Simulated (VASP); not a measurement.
# MgIr4C3 (P-6m2) in VASP: notebook

Runs on MgIr4C3. Level: PBE. Tasks: single point.

Everything below comes from runs of VASP 6.6.1. Logs are shortened: lines on timing, memory, paths and dates and some standing lists are left out, and cuts for length are marked.

## Step 1: The cell of the first run

The structure is hexagonal, space group P-6m2 (No. 187). The conventional cell has a = 3.012 Å, b = 3.012 Å, c = 12.575 Å, α = 90.00°, β = 90.00°, γ = 120.00°. Within 3.8 Å of Mg (site symmetry -6m2) lie 6 Ir at 2.90 Å and 6 Mg at 3.01 Å and 6 C at 3.77 Å. Ir (site symmetry 3m) has 3 C at 2.02 Å and 1 Ir at 2.68 Å within 2.7 Å. Ir (site symmetry 3m) has 6 C at 2.16 to 2.40 Å and 8 Ir at 2.57 to 3.01 Å within 3.1 Å. C (site symmetry -6m2) has 6 Ir at 2.16 Å and 6 C at 3.01 Å within 3.1 Å. Within 2.7 Å of C (site symmetry 3m) lie 6 Ir at 2.02 to 2.40 Å.

The cell was generated, and may not be a known phase.

## Step 2: Single point, PBE

The input, INCAR:

```
PREC     = Accurate       # precision mode
ENCUT    = 600            # plane-wave cutoff, eV
EDIFF    = 1E-6           # SCF threshold, eV
ISMEAR   = 0              # smearing method
SIGMA    = 0.1            # smearing width, eV
LREAL    = F              # projectors in reciprocal space
LASPH    = T              # aspherical terms in the spheres
NELM     = 120            # most SCF steps
ALGO     = Normal         # electronic algorithm
ISIF     = 2              # what is computed and relaxed
LWAVE    = F              # write WAVECAR
LCHARG   = F              # write CHGCAR
GGA      = PE             # functional
NBANDS   = 35             # bands
GGA_COMPAT= F
```

The input, KPOINTS:

```
regular mesh
0
Gamma
  6 6 2
```

The input, POSCAR:

```
MgIr4C3
1.0
    3.0119397485      0.0000000000      0.0000000000
   -1.5059698743      2.6084163369      0.0000000000
    0.0000000000      0.0000000000     12.5754880626
Mg Ir C
1 4 3
Direct
    0.6666666667      0.3333333333      0.0000000000
    0.0000000000      0.0000000000      0.1845932241
    0.0000000000      0.0000000000      0.6021761225
    0.0000000000      0.0000000000      0.3978238775
    0.0000000000      0.0000000000      0.8154067759
    0.6666666667      0.3333333333      0.5000000000
    0.3333333333      0.6666666667      0.2659022933
    0.3333333333      0.6666666667      0.7340977067
```

Potentials or basis: VASP PAW PBE potentials, release 64 (Mg, Ir, C).

Launch:

```bash
> cat potpaw_PBE.64/Mg/POTCAR potpaw_PBE.64/Ir/POTCAR potpaw_PBE.64/C/POTCAR > POTCAR
> mpirun -np 1 vasp_std > vasp.out
```

OUTCAR:

```text
PREC = Accurate
   ENCUT = 600
   EDIFF = 1E-6
   ISMEAR = 0
   LREAL = F
   LASPH = T
   NELM = 120
   ISIF = 2
   GGA = PE

 ion  position               nearest neighbor table
   1  0.667  0.333  0.000-   2 2.90   5 2.90   2 2.90   5 2.90   2 2.90   5 2.90
   2  0.000  0.000  0.185-   7 2.02   7 2.02   7 2.02   4 2.68   1 2.90   1 2.90   1 2.90
   3  0.000  0.000  0.602-   6 2.16   6 2.16   6 2.16   8 2.40   8 2.40   8 2.40   4 2.57   5 2.68

   4  0.000  0.000  0.398-   6 2.16   6 2.16   6 2.16   7 2.40   7 2.40   7 2.40   3 2.57   2 2.68

   5  0.000  0.000  0.815-   8 2.02   8 2.02   8 2.02   3 2.68   1 2.90   1 2.90   1 2.90
   6  0.667  0.333  0.500-   3 2.16   4 2.16   3 2.16   4 2.16   3 2.16   4 2.16
   7  0.333  0.667  0.266-   2 2.02   2 2.02   2 2.02   4 2.40   4 2.40   4 2.40
   8  0.333  0.667  0.734-   5 2.02   5 2.02   5 2.02   3 2.40   3 2.40   3 2.40

  LATTYP: Found a hexagonal cell.
 ALAT       =     3.0119397485
 C/A-ratio  =     4.1752123590

  Lattice vectors:

 A1 = (   3.0119397485,   0.0000000000,   0.0000000000)
 A2 = (  -1.5059698743,   2.6084163369,   0.0000000000)
 A3 = (   0.0000000000,   0.0000000000,  12.5754880626)

Analysis of symmetry for initial positions (statically):
=====================================================================
 Subroutine PRICEL returns:
 Original cell was already a primitive cell.

 Routine SETGRP: Setting up the symmetry group for a
 hexagonal supercell.

 Subroutine GETGRP returns: Found 12 space group operations
 (whereof 12 operations were pure point group operations)
 out of a pool of 24 trial point group operations.

The static configuration has the point symmetry D_3h.

Analysis of symmetry for dynamics (positions and initial velocities):
=====================================================================
 Subroutine PRICEL returns:
 Original cell was already a primitive cell.

 Routine SETGRP: Setting up the symmetry group for a
 hexagonal supercell.

 Subroutine GETGRP returns: Found 12 space group operations
 (whereof 12 operations were pure point group operations)
 out of a pool of 24 trial point group operations.

The dynamic configuration has the point symmetry D_3h.

 Subroutine INISYM returns: Found 12 space group operations
 (whereof 12 operations are pure point group operations),
 and found     1 'primitive' translations

----------------------------------------------------------------------------------------

                                     Primitive cell

  volume of cell :      98.7980

  direct lattice vectors                    reciprocal lattice vectors
     3.011939749  0.000000000  0.000000000     0.332011954  0.191687191  0.000000000
    -1.505969874  2.608416337  0.000000000     0.000000000  0.383374382  0.000000000
     0.000000000  0.000000000 12.575488063     0.000000000  0.000000000  0.079519776

  length of vectors
     3.011939749  3.011939749 12.575488063     0.383374382  0.383374382  0.079519776

  position of ions in fractional coordinates (direct lattice)
     0.666666667  0.333333333  0.000000000
     0.000000000  0.000000000  0.184593224
     0.000000000  0.000000000  0.602176122
     0.000000000  0.000000000  0.397823878
     0.000000000  0.000000000  0.815406776
     0.666666667  0.333333333  0.500000000
     0.333333333  0.666666667  0.265902293
     0.333333333  0.666666667  0.734097707

  ion indices of the primitive-cell ions
   primitive index   ion index
                 1           1
                 2           2
                 3           3
                 4           4
                 5           5
                 6           6
                 7           7
                 8           8

----------------------------------------------------------------------------------------

 KPOINTS: regular mesh

Automatic generation of k-mesh.
 Grid dimensions read from file:
 generate k-points for:    6    6    2

 Generating k-lattice:

  Cartesian coordinates                     Fractional coordinates (reciprocal lattice)
     0.055335326  0.031947865  0.000000000     0.166666667 -0.000000000  0.000000000
     0.000000000  0.063895730  0.000000000     0.000000000  0.166666667  0.000000000
     0.000000000  0.000000000  0.039759888     0.000000000  0.000000000  0.500000000

  Length of vectors
     0.063895730  0.063895730  0.039759888

  Shift w.r.t. Gamma in fractional coordinates (k-lattice)
     0.000000000  0.000000000  0.000000000

 Subroutine IBZKPT returns following result:
 ===========================================

 Found     14 irreducible k-points:

 Following reciprocal coordinates:
            Coordinates               Weight
  0.000000  0.000000  0.000000      1.000000
  0.166667  0.000000  0.000000      6.000000
  0.333333  0.000000  0.000000      6.000000
  0.500000 -0.000000  0.000000      3.000000
  0.166667  0.166667  0.000000      6.000000
  0.333333  0.166667  0.000000     12.000000
  0.333333  0.333333  0.000000      2.000000
  0.000000  0.000000  0.500000      1.000000
  0.166667  0.000000  0.500000      6.000000
  0.333333  0.000000  0.500000      6.000000
  0.500000 -0.000000  0.500000      3.000000
  0.166667  0.166667  0.500000      6.000000
  0.333333  0.166667  0.500000     12.000000
  0.333333  0.333333  0.500000      2.000000
   k-points           NKPTS =     14   k-points in BZ     NKDIM =     14   number of bands    NBANDS=     35
   number of dos      NEDOS =    301   number of ions     NIONS =      8
   total plane-waves  NPLWV =  57600
   dimension x,y,z NGX =    24 NGY =   24 NGZ =  100
   dimension x,y,z NGXF=    48 NGYF=   48 NGZF=  200
   ions per type =               1   4   3
   NGX,Y,Z   is equivalent  to a cutoff of  13.25, 13.25, 13.22 a.u.
   NGXF,Y,Z  is equivalent  to a cutoff of  26.49, 26.49, 26.44 a.u.
 SYSTEM =  unknown system
   PREC   = accura    normal or accurate (medium, high low for compatibility)
   ISTART =      0    job   : 0-new  1-cont  2-samecut
   ICHARG =      2    charge: 1-file 2-atom 10-const
   ISPIN  =      1    spin polarized calculation?
   LNONCOLLINEAR =      F non collinear calculations
   LSORBIT =      F    spin-orbit coupling
   LASPH  =      T    aspherical Exc in radial PAW
   ENCUT  =  600.0 eV  44.10 Ry    6.64 a.u.   6.02  6.02 25.12*2*pi/ulx,y,z
   NELM   =    120;   NELMIN=  2; NELMDL= -5     # of ELM steps
   EDIFF  = 0.1E-05   stopping-criterion for ELM
   LREAL  =      F    real-space projection
[... 7 lines left out ...]
   TEBEG  =    0.0;   TEEND  =   0.0 temperature during run
   PSTRESS=    0.0 pullay stress
   NELECT =      50.0000    total number of electrons
   NUPDOWN=      -1.0000    fix difference up-down
   EMIN   =  10.00;   EMAX   =-10.00  energy-range for DOS
   EFERMI =   0.00;   METHOD = LEGACY
   ISMEAR =     0;   SIGMA  =   0.10  broadening in eV -4-tet -1-fermi 0-gaus
   EFERMI_NEDOS =   21; number of points for ismear=-14 and -15
   IALGO  =     38    algorithm
   IMIX   =      4    mixing-type and parameters
     AMIX     =   0.40;   BMIX     =  1.00
     AMIX_MAG =   1.60;   BMIX_MAG =  1.00
  volume/ion in A,a.u.               =      12.35        83.34
  Fermi-wavevector in a.u.,A,eV,Ry     =   1.304614  2.465364 23.157369  1.702019
  Thomas-Fermi vector in A             =   2.435538
   LORBIT       =      0    0 simple, 1 ext, 2 COOP (PROOUT), +10 PAW based schemes
   GGA     = PE    functional components
   LHFCALC =     F    Hartree Fock is set to
   AEXX    =    0.0000 exact exchange contribution
   IVDW    =     0    specifies the selected vdW correction
   LEPSILON=     F    determine dielectric tensor
   LRPA    =     F    only Hartree local field effects (RPA)
 non-spin polarized calculation
 Gauss-broadening in eV      SIGMA  =   0.10
  energy-cutoff  :      600.00
  volume of cell :       98.80
 maximum number of plane-waves:      3342
   NGX = 13   NGY = 13   NGZ = 51

 number of electron      49.9999999 magnetization

 Free energy of the ion-electron system (eV)
  ---------------------------------------------------
  ext. energy  EPLUGINS =         0.00000000
  ---------------------------------------------------
  free energy    TOTEN  =       -59.72943458 eV

  energy without entropy =      -59.71168838  energy(sigma->0) =      -59.72056148

 E-fermi :   8.1997     XC(G=0): -12.5184

 val. band max:        8.1752924290   @ k =   0.3333   0.1667   0.5000
 cond. band min:       8.2839285057   @ k =   0.3333   0.1667   0.5000
 fundamental gap:      0.1086360767
 Fermi energy:         8.1997003075

 k-point     1 :       0.0000    0.0000    0.0000
  band No.  band energies     occupation
      1      -6.8193      2.00000
      2      -5.8708      2.00000
      3      -5.0749      2.00000
      4      -0.9774      2.00000
      5       0.6000      2.00000
      6       1.7142      2.00000
[... 27 lines left out ...]
     34      13.1372      0.00000
     35      13.1372      0.00000

 k-point     2 :       0.1667    0.0000    0.0000
  band No.  band energies     occupation
      1      -6.2904      2.00000
      2      -5.4398      2.00000
      3      -4.8471      2.00000
      4      -0.2660      2.00000
      5       0.4972      2.00000
      6       1.5244      2.00000
[... 27 lines left out ...]
     34      13.0365      0.00000
     35      13.0824      0.00000

 k-point     3 :       0.3333    0.0000    0.0000
  band No.  band energies     occupation
      1      -5.1261      2.00000
      2      -4.5548      2.00000
      3      -4.4184      2.00000
      4      -0.1094      2.00000
      5       0.4633      2.00000
      6       0.9582      2.00000
[... 27 lines left out ...]
     34      12.7554      0.00000
     35      12.8824      0.00000
[... 343 lines left out ...]
 k-point    13 :       0.3333    0.1667    0.5000
  band No.  band energies     occupation
      1      -4.5882      2.00000
      2      -4.0924      2.00000
      3      -3.9992      2.00000
      4      -0.3595      2.00000
      5       0.5920      2.00000
      6       0.8971      2.00000
[... 27 lines left out ...]
     34      12.7251      0.00000
     35      12.8295      0.00000

 k-point    14 :       0.3333    0.3333    0.5000
  band No.  band energies     occupation
      1      -4.2166      2.00000
      2      -3.8753      2.00000
      3      -3.8459      2.00000
      4       0.2092      2.00000
      5       0.2868      2.00000
      6       0.8010      2.00000
[... 27 lines left out ...]
     34      12.3599      0.00000
     35      12.5122      0.00000

------------------------ aborting loop because EDIFF is reached ----------------------------------------

  FORCE on cell =-STRESS in cart. coord.  units (eV):
  Direction    XX          YY          ZZ          XY          YZ          ZX
  --------------------------------------------------------------------------------------
  -------------------------------------------------------------------------------------
  Total        2.0601229      2.0601229     -0.6487741     -0.0000000     -0.0000000      0.0000000
  in kB       33.4083994     33.4083994    -10.5209757     -0.0000000     -0.0000000      0.0000000
  external PRESSURE =      18.7652744 kB  Pullay stress =       0.0000000 kB

 VOLUME and BASIS-vectors are now :
 -----------------------------------------------------------------------------
  energy-cutoff  :      600.00
  volume of cell :       98.80
      direct lattice vectors                 reciprocal lattice vectors
     3.011939749  0.000000000  0.000000000     0.332011954  0.191687191  0.000000000
    -1.505969874  2.608416337  0.000000000     0.000000000  0.383374382  0.000000000
     0.000000000  0.000000000 12.575488063     0.000000000  0.000000000  0.079519776

 POSITION                                       TOTAL-FORCE (eV/Angst)
 -----------------------------------------------------------------------------------
      1.50597      0.86947      0.00000         0.000000      0.000000      0.000000
      0.00000      0.00000      2.32135         0.000000      0.000000     -0.083742
      0.00000      0.00000      7.57266         0.000000      0.000000     -0.301413
      0.00000      0.00000      5.00283         0.000000      0.000000      0.301413
      0.00000      0.00000     10.25414         0.000000      0.000000      0.083742
      1.50597      0.86947      6.28774         0.000000      0.000000      0.000000
     -0.00000      1.73894      3.34385        -0.000000     -0.000000     -0.066831
     -0.00000      1.73894      9.23164        -0.000000      0.000000      0.066831
 -----------------------------------------------------------------------------------
    total drift:                                0.000000     -0.000000     -0.000000

  FREE ENERGIE OF THE ION-ELECTRON SYSTEM (eV)
  ---------------------------------------------------
  free  energy   TOTEN  =       -59.7294345761 eV

  energy  without entropy=      -59.7116883811  energy(sigma->0) =      -59.72056148
```

Run time: 90 s. Hardware: 1 thread of Intel Xeon 8481C, shared host; peak memory 0.26 GiB.

Results:

```
Free energy            : -59.7294 eV
Pressure               : 1.9 GPa
Largest force          : 0.301 eV/Å
Band gap on the k mesh : zero (bands 25 and 26 overlap by 0.56 eV)
```

Forces in eV/Å, atoms in the order of the input:
```
Mg   0.000  0.000  0.000
Ir   0.000  0.000 -0.084
Ir   0.000  0.000 -0.301
Ir   0.000  0.000  0.301
Ir   0.000  0.000  0.084
C    0.000  0.000  0.000
C    0.000  0.000 -0.067
C    0.000  0.000  0.067
```

Stress tensor (GPa, compression positive):
```
 3.34  0.00  0.00
 0.00  3.34  0.00
 0.00  0.00 -1.05
```

Caveat: the k points lie up to 0.40 Å⁻¹ apart, too coarse for converged energies and pressures of a metal; spin-orbit coupling is left out, which moves the levels of the heavy elements.

## Step 3: Single point, PBE

The input, INCAR:

```
SYSTEM = MgIr4C3
  PREC = Accurate
  ENCUT = 600
  EDIFF = 1E-6
  ISMEAR = 0
  SIGMA = 0.2
  LREAL = .False.
  LASPH = .True.
  NELM = 120
  ALGO = Normal
  ISIF = 2
  LWAVE = .False.
  LCHARG = .False.
  GGA = PE
  NBANDS = 35
  GGA_COMPAT = .False.
```

The input, KPOINTS:

```
Automatic mesh
0
Gamma
  5 5 2
  0 0 0
```

Changes to POSCAR since step 2:

```diff
@@ -2,4 +2,4 @@
 1.0
-    3.0119397485      0.0000000000      0.0000000000
-   -1.5059698743      2.6084163369      0.0000000000
+    3.0119397485     -0.0000000025      0.0000000000
+   -1.5059698721      2.6084163381      0.0000000000
     0.0000000000      0.0000000000     12.5754880626
```

Potentials or basis: VASP PAW PBE potentials, release 64 (Mg, Ir, C).

Launch:

```bash
> cat potpaw_PBE.64/Mg/POTCAR potpaw_PBE.64/Ir/POTCAR potpaw_PBE.64/C/POTCAR > POTCAR
> mpirun -np 1 vasp_std > vasp.out
```

It took 2.1 min on 1 thread of Intel Xeon (Emerald Rapids), shared host; peak memory 0.24 GiB.

The run converged. Its results:

| Item | Value |
| --- | --- |
| Free energy | -59.9557 eV |
| Pressure | 1.2 GPa |
| Largest force | 0.237 eV/Å |
| Band gap on the k mesh | zero (bands 25 and 26 overlap by 0.20 eV) |

Forces on the atoms (eV/Å):
```
Mg   0.000  0.000  0.000
Ir   0.000  0.000 -0.237
Ir   0.000  0.000  0.096
Ir   0.000  0.000 -0.096
Ir   0.000  0.000  0.237
C    0.000  0.000  0.000
C    0.000  0.000  0.167
C    0.000  0.000 -0.167
```

Stress tensor (GPa, compression positive):
```
1.41 0.00 0.00
0.00 1.41 0.00
0.00 0.00 0.87
```

Levels at points of the mesh, in eV from the Fermi level:
```tsv
k point	band 22	band 23	band 24	band 25	band 26	band 27	band 28	band 29
(0.00, 0.00, 0.00)	-2.03	-2.03	-0.88	-0.88	0.25	0.68	1.71	2.50
(0.00, 0.00, 0.50)	-2.01	-2.01	-0.89	-0.89	-0.08	0.93	1.60	2.51
```

Caveat: the k points lie up to 0.48 Å⁻¹ apart; spin-orbit coupling is left out, which moves the levels of the heavy elements.

The gap in the log of VASP goes by the Fermi energy; the results here count the filled bands.